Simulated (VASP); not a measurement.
Runs of VASP 6.6.1 on SnTe. The structure is that of space group Fm-3m (No. 225), or close to it. The cells are those of the table. 

```csv
task,cell,cutoff (eV),smearing,gap on the mesh (eV),pressure (GPa)
electric field gradients,"a = 4.486, b = 4.486, c = 4.509 Å, angles 59.8, 59.8, 60.3°, 2 atoms",520,fermi-dirac 0.08 eV,0.41,1.1
single point,"a = 4.398 Å, angles 62.0°, 2 atoms",520,fermi-dirac 0.08 eV,0.11,2.0
electric field gradients,"a = 4.420, b = 4.420, c = 4.375 Å, angles 60.3, 60.3, 59.3°, 2 atoms",520,fermi-dirac 0.08 eV,0.38,4.2
single point,"a = 4.464 Å, angles 60.0°, 2 atoms",500,methfessel-paxton 0.15 eV,-,2.0
single point,"a = 4.509 Å, angles 58.7°, 2 atoms",520,fermi-dirac 0.08 eV,(a),2.0
single point,"a = 4.442 Å, angles 60.7°, 2 atoms",520,fermi-dirac 0.08 eV,(b),2.0
```

Alike in all rows: level PBE; potentials or basis VASP PAW PBE potentials, release 64 (Sn_d, Te); no spin polarisation; k mesh 11 × 11 × 11.

Question: Fill in the values left out.

Answer: (a) 0.17; (b) 0.31.

Caveats: spin-orbit coupling is left out, which moves the levels of the heavy elements; semilocal functionals underestimate gaps, and a narrow one can read as zero (at least some runs); the cell stands under pressure (at least some runs).

A k mesh can miss the band edges, and the runs leave out spin-orbit coupling on Sn, Te.

Time and hardware: 6 timed runs behind this (inputs of 2 atoms) needed 40 s to 5.3 min of wall time each (median 4.5 min), on one MPI rank of AMD EPYC 9R45 (Zen 5) or virtual AMD Turin. Launch command: `mpirun -np 1 vasp_std > vasp.out`. The hosts were shared, so the times are rough.
